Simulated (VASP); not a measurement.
# As in VASP: single point with PBE+D3(BJ)

Aim: the single point of As with PBE+D3(BJ).

Program: VASP 6.6.1. These are calculated values, not measurements. Logs are shortened: lines on timing, memory, paths and dates and some standing lists are left out, and cuts for length are marked.

**1. The cell of the first run**

The cell holds a slab with vacuum, 2 atoms: a = 3.648 Å, b = 3.648 Å, c = 22.500 Å, α = 90.00°, β = 90.00°, γ = 120.00°.

**2. Single point, PBE+D3(BJ)**

Input file INCAR:

```
SYSTEM = As
PREC = Accurate ; ENCUT = 400
EDIFF = 1E-6 ; ISMEAR = 0
SIGMA = 0.04 ; LREAL = .False.
LASPH = .True. ; NELM = 120
ALGO = Normal ; ISIF = 2
LWAVE = .False. ; LCHARG = .False.
LDIPOL = .True. ; IDIPOL = 3
DIPOL = 0.5 0.5 0.629 ; GGA = PE
IVDW = 12 ; NBANDS = 12
GGA_COMPAT = .False. ; NELMDL = -8
```

Input file KPOINTS:

```
regular mesh
0
Gamma
  12 12 1
  0 0 0
```

Input file POSCAR:

```
As
1.0
    3.6484464444      0.0000000000      0.0000000000
   -1.8242232222      3.1596473052      0.0000000000
    0.0000000000      0.0000000000     22.5000000000
As
2
Direct
    0.0000000000      0.0000000000      0.5981251562
    0.6666666667      0.3333333333      0.6592412800
```

Potentials or basis: VASP PAW PBE potentials, release 64 (As).

Run with:

```bash
cat potpaw_PBE.64/As/POTCAR > POTCAR
mpirun -np 1 vasp_std > vasp.out
```

OUTCAR:

```text
SYSTEM = As
   PREC = Accurate
   ENCUT = 400
   EDIFF = 1E-6
   ISMEAR = 0
   LREAL = .False.
   LASPH = .True.
   NELM = 120
   ISIF = 2
   GGA = PE
   IVDW = 12
   NELMDL = -8
 IVDW          = 12

 ion  position               nearest neighbor table
   1  0.000  0.000  0.598-   2 2.52   2 2.52   2 2.52
   2  0.667  0.333  0.659-   1 2.52   1 2.52   1 2.52

  LATTYP: Found a hexagonal cell.
 ALAT       =     3.6484464444
 C/A-ratio  =     6.1670084358

  Lattice vectors:

 A1 = (   3.6484464444,   0.0000000000,   0.0000000000)
 A2 = (  -1.8242232222,   3.1596473052,   0.0000000000)
 A3 = (   0.0000000000,   0.0000000000,  22.5000000000)

Analysis of symmetry for initial positions (statically):
=====================================================================
 Subroutine PRICEL returns:
 Original cell was already a primitive cell.

 Routine SETGRP: Setting up the symmetry group for a
 hexagonal supercell.

 Subroutine GETGRP returns: Found 12 space group operations
 (whereof  6 operations were pure point group operations)
 out of a pool of 24 trial point group operations.

The static configuration has the point symmetry C_3v.
 The point group associated with its full space group is D_3d.

Analysis of symmetry for dynamics (positions and initial velocities):
=====================================================================
 Subroutine PRICEL returns:
 Original cell was already a primitive cell.

 Routine SETGRP: Setting up the symmetry group for a
 hexagonal supercell.

 Subroutine GETGRP returns: Found 12 space group operations
 (whereof  6 operations were pure point group operations)
 out of a pool of 24 trial point group operations.

The dynamic configuration has the point symmetry C_3v.
 The point group associated with its full space group is D_3d.

 Subroutine INISYM returns: Found 12 space group operations
 (whereof  6 operations are pure point group operations),
 and found     1 'primitive' translations

----------------------------------------------------------------------------------------

                                     Primitive cell

  volume of cell :     259.3756

  direct lattice vectors                    reciprocal lattice vectors
     3.648446444  0.000000000  0.000000000     0.274089264  0.158245510  0.000000000
    -1.824223222  3.159647305  0.000000000     0.000000000  0.316491020  0.000000000
     0.000000000  0.000000000 22.500000000     0.000000000  0.000000000  0.044444444

  length of vectors
     3.648446444  3.648446444 22.500000000     0.316491020  0.316491020  0.044444444

[... 94 lines left out ...]
     AMIX_MAG =   1.60;   BMIX_MAG =  1.00
  volume/ion in A,a.u.               =     129.69       875.18
  Fermi-wavevector in a.u.,A,eV,Ry     =   0.553051  1.045115  4.161551  0.305865
  Thomas-Fermi vector in A             =   1.585756
   LORBIT       =      0    0 simple, 1 ext, 2 COOP (PROOUT), +10 PAW based schemes
   GGA     = PE    functional components
   LHFCALC =     F    Hartree Fock is set to
   AEXX    =    0.0000 exact exchange contribution
   IVDW    =    12    specifies the selected vdW correction
   LEPSILON=     F    determine dielectric tensor
   LRPA    =     F    only Hartree local field effects (RPA)
 non-spin polarized calculation
 Gauss-broadening in eV      SIGMA  =   0.04
  energy-cutoff  :      400.00
  volume of cell :      259.38
 maximum number of plane-waves:      4751
 NGX is ok and might be reduce to    24

 number of electron      10.0000000 magnetization

 dipolmoment           0.000000      0.000000     -0.000000 electrons x Angstroem

 number of electron       9.9999999 magnetization

 dipolmoment           0.000000      0.000000      0.000002 electrons x Angstroem

 Free energy of the ion-electron system (eV)
  ---------------------------------------------------
  ext. energy  EPLUGINS =         0.00000000
  ---------------------------------------------------
  free energy    TOTEN  =        -9.32737757 eV

  energy without entropy =       -9.32737757  energy(sigma->0) =       -9.32737757

 E-fermi :  -3.7354     XC(G=0):  -2.3028

 val. band max:       -3.9127470122   @ k =   0.0000   0.0000   0.0000
 cond. band min:      -2.1507158654   @ k =   0.3333   0.0000   0.0000
 fundamental gap:      1.7620311467
 Fermi energy:        -3.7354438496

 k-point     1 :       0.0000    0.0000    0.0000
  band No.  band energies     occupation
      1     -17.1129      2.00000
      2     -10.8309      2.00000
      3      -4.1659      2.00000
      4      -3.9127      2.00000
      5      -3.9127      2.00000
      6      -2.0700      0.00000
      7      -0.3855      0.00000
      8      -0.3855      0.00000
      9       1.1296      0.00000
     10       1.3499      0.00000
     11       1.9444      0.00000
     12       2.3880      0.00000
[... 256 lines left out ...]
 k-point    19 :       0.3333    0.3333    0.0000
  band No.  band energies     occupation
      1     -13.6974      2.00000
      2     -13.6974      2.00000
      3      -8.0573      2.00000
      4      -5.6776      2.00000
      5      -5.6776      2.00000
      6      -1.6386      0.00000
      7       0.8075      0.00000
      8       0.8075      0.00000
      9       4.2837      0.00000
     10       4.9490      0.00000
     11       4.9490      0.00000
     12       5.7627      0.00000

------------------------ aborting loop because EDIFF is reached ----------------------------------------

 vacuum level on the upper side and lower side of the slab       (xc-potential included)        -0.007        -0.007

 Edisp (eV)   -0.40593

 E8    (eV) :    -0.1844

  FORCE on cell =-STRESS in cart. coord.  units (eV):
  Direction    XX          YY          ZZ          XY          YZ          ZX
  --------------------------------------------------------------------------------------
  -------------------------------------------------------------------------------------
  Total      -0.83574    -0.83574     0.14460     0.00000     0.00000     0.00000
  in kB      -5.16240    -5.16240     0.89323     0.00000     0.00000     0.00000
  external pressure =       -3.14 kB  Pullay stress =        0.00 kB

 VOLUME and BASIS-vectors are now :
 -----------------------------------------------------------------------------
  energy-cutoff  :      400.00
  volume of cell :      259.38
      direct lattice vectors                 reciprocal lattice vectors
     3.648446444  0.000000000  0.000000000     0.274089264  0.158245510  0.000000000
    -1.824223222  3.159647305  0.000000000     0.000000000  0.316491020  0.000000000
     0.000000000  0.000000000 22.500000000     0.000000000  0.000000000  0.044444444

 POSITION                                       TOTAL-FORCE (eV/Angst)
 -----------------------------------------------------------------------------------
      0.00000      0.00000     13.45782        -0.000000      0.000000     -0.110703
      1.82422      1.05322     14.83293         0.000000      0.000000      0.110703
 -----------------------------------------------------------------------------------
    total drift:                               -0.000000      0.000000      0.000008

  FREE ENERGIE OF THE ION-ELECTRON SYSTEM (eV)
  ---------------------------------------------------
  free  energy   TOTEN  =        -9.7333114380 eV

  energy  without entropy=       -9.7333114380  energy(sigma->0) =       -9.73331144

 vacuum level on the upper side and lower side of the slab         1.629         1.628
```

It took 55 s on 1 thread of AMD EPYC (Zen 4), shared host; peak memory 0.25 GiB.

What came out:

```
Free energy                : -9.7333 eV
Largest force              : 0.111 eV/Å
Band gap on the k mesh     : 1.76 eV (least direct gap 1.84 eV)
Dispersion energy per atom : -0.203 eV
```

Forces in eV/Å, atoms in the order of the input:
```
As   0.000  0.000 -0.111
As   0.000  0.000  0.111
```
